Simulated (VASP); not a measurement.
Al5GaN6, 12 atoms in the cell. The structure is orthorhombic, space group Cmmm (No. 65). The conventional cell has a = 4.726 Å, b = 14.179 Å, c = 4.726 Å, α = 90.00°, β = 90.00°, γ = 90.00°. Within 3.1 Å of Al (site symmetry m2m) lie 6 N at 2.36 Å. Within 3.1 Å of Al (site symmetry m2m) lie 6 N at 2.36 Å. Within 3.1 Å of Al (site symmetry mmm) lie 6 N at 2.36 Å. Within 3.1 Å of Ga (site symmetry mmm) lie 6 N at 2.36 Å. Within 3.1 Å of N (site symmetry m2m) lie 5 Al at 2.36 Å and 1 Ga at 2.36 Å. N (site symmetry m2m) has 6 Al at 2.36 Å within 3.1 Å. Within 3.1 Å of N (site symmetry mmm) lie 4 Al at 2.36 Å and 2 Ga at 2.36 Å. N (site symmetry mmm) has 4 Al at 2.36 Å and 2 Ga at 2.36 Å within 3.1 Å. 

* Program: VASP 6.6.1
* Task: single point
* Functional: PBE
* Potentials or basis: VASP PAW PBE potentials, release 64 (Al, Ga_d, N)
* Cutoff: 520 eV
* k mesh: 4 × 4 × 4
* Occupations: gaussian, width 0.1 eV
* Spin: no spin polarisation
* Dipole correction: no
* Further INCAR settings: ALGO = Normal; EDIFF = 1e-07; NBANDS = 41

Potentials or basis: VASP PAW PBE potentials, release 64 (Al, Ga_d, N).

Command:

```bash
$ cat potpaw_PBE.64/Al/POTCAR potpaw_PBE.64/Ga_d/POTCAR potpaw_PBE.64/N/POTCAR > POTCAR
$ mpirun -np 1 vasp_std > vasp.out
```

Hardware: 1 thread of AMD EPYC 9R45 96-Core Processor (Zen 5) (shared host).

Q: Estimate the wall time of this run.

A: Run time: 2.5 min on 1 thread of AMD EPYC 9R45 96-Core Processor (Zen 5), on a shared host, peak memory 0.36 GiB. Counts: scf iterations 18, k points 21.
